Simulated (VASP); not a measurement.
Set up this calculation in VASP 6.6.1, as the native input.

* Task: single point
* Functional: PBE
* Potentials or basis: VASP PAW PBE potentials, release 64 (Zn, S)
* Cutoff: 500 eV
* k mesh: 3 × 3 × 4
* Occupations: gaussian, width 0.2 eV
* Spin: no spin polarisation
* Dipole correction: no
* Further INCAR settings: ALGO = Normal; EDIFF = 1e-06; NBANDS = 39

The structure of Zn2S lies in POSCAR:

```
Zn2S
1.0
    6.1567122809      0.0000000000      0.0000000000
    0.0000000000      6.1567122809      0.0000000000
    0.0000000000      0.0000000000      3.3839423294
Zn S
4 2
Direct
    0.3153628041      0.0000000000      0.0000000000
    0.6846371959      0.0000000000      0.0000000000
    0.0000000000      0.3153628041      0.0000000000
    0.0000000000      0.6846371959      0.0000000000
    0.0000000000      0.0000000000      0.5000000000
    0.5000000000      0.5000000000      0.0000000000
```

The cell was generated, and may not be a known phase.

One way to write it, as run:

INCAR

```
SYSTEM = Zn2S
  PREC = Accurate
  ENCUT = 500
  EDIFF = 1E-6
  ISMEAR = 0
  SIGMA = 0.2
  LREAL = .FALSE.
  LASPH = .TRUE.
  NELM = 120
  ALGO = Normal
  ISIF = 2
  LWAVE = .FALSE.
  LCHARG = .FALSE.
  GGA = PE
  NBANDS = 39
  GGA_COMPAT = .FALSE.
```

KPOINTS

```
Automatic mesh
0
G
  3 3 4
  0 0 0
```

Potentials or basis: VASP PAW PBE potentials, release 64 (Zn, S).

Launch:

```bash
$ cat potpaw_PBE.64/Zn/POTCAR potpaw_PBE.64/S/POTCAR > POTCAR
$ mpirun -np 1 vasp_std > vasp.out
```

It gave:

```yaml
Pressure: 0.4 GPa
Largest_force: 0.007 eV/Å
Band_gap_on_the_k_mesh: zero (bands 30 and 31 overlap by 0.85 eV)
```

Caveat: the k points lie up to 0.46 Å⁻¹ apart, too coarse for converged energies and pressures of a metal.

Run time: 64 s on 1 thread of Intel(R) Xeon(R) Processor (Emerald Rapids) (shared host), peak memory 0.24 GiB.
